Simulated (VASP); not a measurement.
# PbS (P4/nmm) in VASP: single point with PBE

Aim: the single point of PbS with PBE.

Everything below comes from runs of VASP 6.6.1. Logs are shortened: lines on timing, memory, paths and dates and some standing lists are left out, and cuts for length are marked.

**1. The cell of the first run**

The typed cell holds 4 atoms: a = 4.249 Å, b = 4.249 Å, c = 6.010 Å, α = 90.00°, β = 90.00°, γ = 90.00°.

**2. Single point, PBE**

The input, INCAR:

```
SYSTEM = PbS
PREC = Accurate ; ENCUT = 500
EDIFF = 1E-6 ; ISMEAR = 0
SIGMA = 0.02 ; LREAL = .FALSE.
LASPH = .TRUE. ; NELM = 120
ALGO = Normal ; ISIF = 2
LWAVE = .FALSE. ; LCHARG = .FALSE.
GGA = PE ; NBANDS = 28
GGA_COMPAT = .FALSE.
```

The input, KPOINTS:

```
Automatic mesh
0
G
  8 8 6
  0 0 0
```

The input, POSCAR:

```
PbS
1.0
    2.9986744562     -3.0043083202      0.1839021171
    2.9986744562      3.0043083202      0.1839021171
   -0.3678951768      0.0000000000      5.9988318053
Pb S
2 2
Direct
    0.7500000000      0.7500000000      0.7499451124
    0.2500000000      0.2500000000      0.2500548876
    0.2500000000      0.2500000000      0.7500128810
    0.7500000000      0.7500000000      0.2499871190
```

Potentials or basis: VASP PAW PBE potentials, release 64 (Pb_d, S).

Launch:

```console
$ cat potpaw_PBE.64/Pb_d/POTCAR potpaw_PBE.64/S/POTCAR > POTCAR
$ mpirun -np 1 vasp_std > vasp.out
```

OUTCAR:

```text
SYSTEM = PbS
   PREC = Accurate
   ENCUT = 500
   EDIFF = 1E-6
   ISMEAR = 0
   LREAL = .FALSE.
   LASPH = .TRUE.
   NELM = 120
   ISIF = 2
   GGA = PE

 ion  position               nearest neighbor table
   1  0.750  0.750  0.750-   3 3.00   3 3.00   3 3.00   3 3.00   4 3.00   4 3.01
   2  0.250  0.250  0.250-   4 3.00   4 3.00   4 3.00   4 3.00   3 3.00   3 3.01
   3  0.250  0.250  0.750-   1 3.00   1 3.00   1 3.00   1 3.00   2 3.00   2 3.01
   4  0.750  0.750  0.250-   2 3.00   2 3.00   2 3.00   2 3.00   1 3.00   1 3.01

  LATTYP: Found a simple tetragonal cell.
 ALAT       =     4.2487335720
 C/A-ratio  =     1.4145632381

  Lattice vectors:

 A1 = (   2.9986744562,  -3.0043083202,   0.1839021171)
 A2 = (   2.9986744562,   3.0043083202,   0.1839021171)
 A3 = (  -0.3678951768,   0.0000000000,   5.9988318053)

Analysis of symmetry for initial positions (statically):
=====================================================================
 Subroutine PRICEL returns:
 Original cell was already a primitive cell.

 Routine SETGRP: Setting up the symmetry group for a
 simple tetragonal supercell.

 Subroutine GETGRP returns: Found 16 space group operations
 (whereof  4 operations were pure point group operations)
 out of a pool of 16 trial point group operations.

The static configuration has the point symmetry C_2h.
 The point group associated with its full space group is D_4h.

Analysis of symmetry for dynamics (positions and initial velocities):
=====================================================================
 Subroutine PRICEL returns:
 Original cell was already a primitive cell.

 Routine SETGRP: Setting up the symmetry group for a
 simple tetragonal supercell.

 Subroutine GETGRP returns: Found 16 space group operations
 (whereof  4 operations were pure point group operations)
 out of a pool of 16 trial point group operations.

The dynamic configuration has the point symmetry C_2h.
 The point group associated with its full space group is D_4h.

 Subroutine INISYM returns: Found 16 space group operations
 (whereof  4 operations are pure point group operations),
 and found     1 'primitive' translations

----------------------------------------------------------------------------------------

                                     Primitive cell

  volume of cell :     108.4928

  direct lattice vectors                    reciprocal lattice vectors
     2.998674456 -3.004308320  0.183902117     0.166115563 -0.166427659  0.010187503
     2.998674456  3.004308320  0.183902117     0.166115563  0.166427659  0.010187503
    -0.367895177  0.000000000  5.998831805    -0.010184984  0.000000000  0.166074500

  length of vectors
     4.248733572  4.248733572  6.010102319     0.235364252  0.235364252  0.166386518

  position of ions in fractional coordinates (direct lattice)
     0.750000000  0.750000000  0.749945112
     0.250000000  0.250000000  0.250054888
     0.250000000  0.250000000  0.750012881
     0.750000000  0.750000000  0.249987119

  ion indices of the primitive-cell ions
   primitive index   ion index
                 1           1
                 2           2
                 3           3
                 4           4

----------------------------------------------------------------------------------------

 KPOINTS: Automatic mesh

Automatic generation of k-mesh.
 Grid dimensions read from file:
 generate k-points for:    8    8    6

 Generating k-lattice:

  Cartesian coordinates                     Fractional coordinates (reciprocal lattice)
     0.020764445 -0.020803457  0.001273438     0.125000000 -0.000000000  0.000000000
     0.020764445  0.020803457  0.001273438    -0.000000000  0.125000000  0.000000000
    -0.001697497  0.000000000  0.027679083     0.000000000  0.000000000  0.166666667

  Length of vectors
     0.029420532  0.029420532  0.027731086

  Shift w.r.t. Gamma in fractional coordinates (k-lattice)
     0.000000000  0.000000000  0.000000000

 Subroutine IBZKPT returns following result:
 ===========================================

 Found     60 irreducible k-points:

 Following reciprocal coordinates:
            Coordinates               Weight
  0.000000  0.000000  0.000000      1.000000
  0.125000 -0.000000  0.000000      4.000000
  0.250000 -0.000000  0.000000      4.000000
  0.375000 -0.000000  0.000000      4.000000
  0.500000 -0.000000  0.000000      2.000000
  0.125000  0.125000  0.000000      4.000000
[... 16 lines left out ...]
  0.375000  0.125000  0.166667     16.000000
  0.500000  0.125000  0.166667      8.000000
 [... further k-points ...]
   k-points           NKPTS =     60   k-points in BZ     NKDIM =     60   number of bands    NBANDS=     28
   number of dos      NEDOS =    301   number of ions     NIONS =      4
   total plane-waves  NPLWV =  49152
   dimension x,y,z NGX =    32 NGY =   32 NGZ =   48
   dimension x,y,z NGXF=    64 NGYF=   64 NGZF=   96
   ions per type =               2   2
   NGX,Y,Z   is equivalent  to a cutoff of  12.52, 12.52, 13.28 a.u.
   NGXF,Y,Z  is equivalent  to a cutoff of  25.04, 25.04, 26.55 a.u.
 SYSTEM =  PbS
   PREC   = accura    normal or accurate (medium, high low for compatibility)
   ISTART =      0    job   : 0-new  1-cont  2-samecut
   ICHARG =      2    charge: 1-file 2-atom 10-const
   ISPIN  =      1    spin polarized calculation?
   LNONCOLLINEAR =      F non collinear calculations
   LSORBIT =      F    spin-orbit coupling
   LASPH  =      T    aspherical Exc in radial PAW
   ENCUT  =  500.0 eV  36.75 Ry    6.06 a.u.   7.75  7.75 10.96*2*pi/ulx,y,z
   NELM   =    120;   NELMIN=  2; NELMDL= -5     # of ELM steps
   EDIFF  = 0.1E-05   stopping-criterion for ELM
   LREAL  =      F    real-space projection
   EDIFFG = 0.1E-04   stopping-criterion for IOM
   NSW    =      0    number of steps for IOM
   IBRION =     -1    ionic relax: 0-MD 1-quasi-New 2-CG
   NFREE  =      0    steps in history (QN), initial steepest desc. (CG)
   ISIF   =      2    stress and relaxation
   ISYM   =      2    0-nonsym 1-usesym 2-fastsym
   POTIM  = 0.5000    time-step for ionic-motion
   TEBEG  =    0.0;   TEEND  =   0.0 temperature during run
   PSTRESS=    0.0 pullay stress
   NELECT =      40.0000    total number of electrons
   NUPDOWN=      -1.0000    fix difference up-down
   EMIN   =  10.00;   EMAX   =-10.00  energy-range for DOS
   EFERMI =   0.00;   METHOD = LEGACY
   ISMEAR =     0;   SIGMA  =   0.02  broadening in eV -4-tet -1-fermi 0-gaus
   EFERMI_NEDOS =   21; number of points for ismear=-14 and -15
   IALGO  =     38    algorithm
   IMIX   =      4    mixing-type and parameters
     AMIX     =   0.40;   BMIX     =  1.00
     AMIX_MAG =   1.60;   BMIX_MAG =  1.00
  volume/ion in A,a.u.               =      27.12       183.04
  Fermi-wavevector in a.u.,A,eV,Ry     =   1.173891  2.218333 18.749110  1.378021
  Thomas-Fermi vector in A             =   2.310297
   LORBIT       =      0    0 simple, 1 ext, 2 COOP (PROOUT), +10 PAW based schemes
   GGA     = PE    functional components
   LHFCALC =     F    Hartree Fock is set to
   AEXX    =    0.0000 exact exchange contribution
   IVDW    =     0    specifies the selected vdW correction
   LEPSILON=     F    determine dielectric tensor
   LRPA    =     F    only Hartree local field effects (RPA)
 non-spin polarized calculation
 Gauss-broadening in eV      SIGMA  =   0.02
  energy-cutoff  :      500.00
  volume of cell :      108.49
 maximum number of plane-waves:      2776
 NGX is ok and might be reduce to    32

 number of electron      40.0000012 magnetization

 Free energy of the ion-electron system (eV)
  ---------------------------------------------------
  ext. energy  EPLUGINS =         0.00000000
  ---------------------------------------------------
  free energy    TOTEN  =       -17.53884136 eV

  energy without entropy =      -17.53884136  energy(sigma->0) =      -17.53884136

 E-fermi :   5.4065     XC(G=0):  -9.4999

 val. band max:        5.2800698651   @ k =   0.5000   0.0000   0.5000
 cond. band min:       5.7795311860   @ k =   0.5000   0.0000   0.5000
 fundamental gap:      0.4994613208
 Fermi energy:         5.4065072229

 k-point     1 :       0.0000    0.0000    0.0000
  band No.  band energies     occupation
      1     -11.5551      2.00000
      2     -11.4684      2.00000
      3     -11.4472      2.00000
      4     -11.4472      2.00000
      5     -11.4470      2.00000
      6     -11.4299      2.00000
[... 20 lines left out ...]
     27      10.8554      0.00000
     28      12.1467      0.00000

 k-point     2 :       0.1250   -0.0000    0.0000
  band No.  band energies     occupation
      1     -11.5458      2.00000
      2     -11.4632      2.00000
      3     -11.4472      2.00000
      4     -11.4450      2.00000
      5     -11.4440      2.00000
      6     -11.4323      2.00000
[... 20 lines left out ...]
     27      10.8148      0.00000
     28      12.1044      0.00000

 k-point     3 :       0.2500   -0.0000    0.0000
  band No.  band energies     occupation
      1     -11.5224      2.00000
      2     -11.4491      2.00000
      3     -11.4462      2.00000
      4     -11.4438      2.00000
      5     -11.4389      2.00000
      6     -11.4385      2.00000
[... 20 lines left out ...]
     27      11.5732      0.00000
     28      12.3950      0.00000

 k-point     4 :       0.3750   -0.0000    0.0000
  band No.  band energies     occupation
      1     -11.4945      2.00000
      2     -11.4530      2.00000
      3     -11.4436      2.00000
      4     -11.4425      2.00000
      5     -11.4353      2.00000
      6     -11.4316      2.00000
[... 578 lines left out ...]
     27      11.4969      0.00000
     28      12.2860      0.00000

 k-point    23 :       0.3750    0.1250    0.1667
  band No.  band energies     occupation
      1     -11.4937      2.00000
      2     -11.4675      2.00000
      3     -11.4473      2.00000
      4     -11.4423      2.00000
      5     -11.4402      2.00000
      6     -11.4296      2.00000
[... 20 lines left out ...]
     27      11.7044      0.00000
     28      13.3354      0.00000

 k-point    24 :       0.5000    0.1250    0.1667
  band No.  band energies     occupation
      1     -11.4801      2.00000
      2     -11.4801      2.00000
      3     -11.4448      2.00000
      4     -11.4448      2.00000
      5     -11.4389      2.00000
      6     -11.4389      2.00000
[... 20 lines left out ...]
     27      12.4076      0.00000
     28      12.4076      0.00000

 [... further k-points ...]

------------------------ aborting loop because EDIFF is reached ----------------------------------------

  FORCE on cell =-STRESS in cart. coord.  units (eV):
  Direction    XX          YY          ZZ          XY          YZ          ZX
  --------------------------------------------------------------------------------------
  -------------------------------------------------------------------------------------
  Total       -0.0521814     -0.0521812     -0.0522286      0.0000000      0.0000000      0.0000029
  in kB       -0.7705938     -0.7705911     -0.7712903      0.0000000      0.0000000      0.0000429
  external PRESSURE =      -0.7708251 kB  Pullay stress =       0.0000000 kB

 VOLUME and BASIS-vectors are now :
 -----------------------------------------------------------------------------
  energy-cutoff  :      500.00
  volume of cell :      108.49
      direct lattice vectors                 reciprocal lattice vectors
     2.998674456 -3.004308320  0.183902117     0.166115563 -0.166427659  0.010187503
     2.998674456  3.004308320  0.183902117     0.166115563  0.166427659  0.010187503
    -0.367895177  0.000000000  5.998831805    -0.010184984  0.000000000  0.166074500

 POSITION                                       TOTAL-FORCE (eV/Angst)
 -----------------------------------------------------------------------------------
      4.22211      0.00000      4.77465        -0.000044      0.000000      0.000723
      1.40734      0.00000      1.59199         0.000044     -0.000000     -0.000723
      1.22341      0.00000      4.59115         0.000019     -0.000000     -0.000313
      4.40604      0.00000      1.77548        -0.000019     -0.000000      0.000313
 -----------------------------------------------------------------------------------
    total drift:                                0.000000     -0.000000      0.000000

  FREE ENERGIE OF THE ION-ELECTRON SYSTEM (eV)
  ---------------------------------------------------
  free  energy   TOTEN  =       -17.5388413640 eV

  energy  without entropy=      -17.5388413640  energy(sigma->0) =      -17.53884136
```

It took 94 s on 1 thread of Intel Xeon (Emerald Rapids), shared host; peak memory 0.3 GiB.

Results:

- Free energy: -17.5388 eV
- Pressure: -0.1 GPa
- Band gap on the k mesh: 0.50 eV

Caveat: spin-orbit coupling is left out, which moves the levels of the heavy elements.
